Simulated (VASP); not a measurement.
Runs of VASP 6.6.1 on KTaO3. The structure is that of space group Pm-3m (No. 221), or close to it. The cells are those of the table. 

```csv
cell,gap on the mesh (eV),pressure (GPa)
"a = 3.921 Å, 5 atoms",2.40,(a)
"a = 4.079 Å, 5 atoms",(b),-9.3
"a = 4.041 Å, 5 atoms",2.19,-4.7
"a = 4.002 Å, 5 atoms",2.26,0.8
```

Alike in all rows: task single point; level PBE+D3(BJ); potentials or basis VASP PAW PBE potentials, release 64 (K_sv, Ta_pv, O); no spin polarisation; k mesh 5 × 5 × 5; cutoff (eV) 600; smearing gaussian 0.01 eV.

Estimate the missing entries.

(a) 14.8; (b) 2.12.

Caveats: three body term missing; spin-orbit coupling is left out, which moves the levels of the heavy elements; an odd mesh through Γ misses points on the zone boundary, where band edges can lie; the cell stands under tension (at least some runs); the cell stands under pressure (at least some runs).

A k mesh can miss the band edges, and the runs leave out spin-orbit coupling on Ta.

Time and hardware: 4 timed runs behind this (PBE+D3(BJ) single point; inputs of 5 atoms) took 17 to 24 s of wall time each, on one MPI rank of Intel Xeon 8481C. Launch command: `mpirun -np 1 vasp_std > vasp.out`. The hosts were shared with other jobs, which can slow a run.
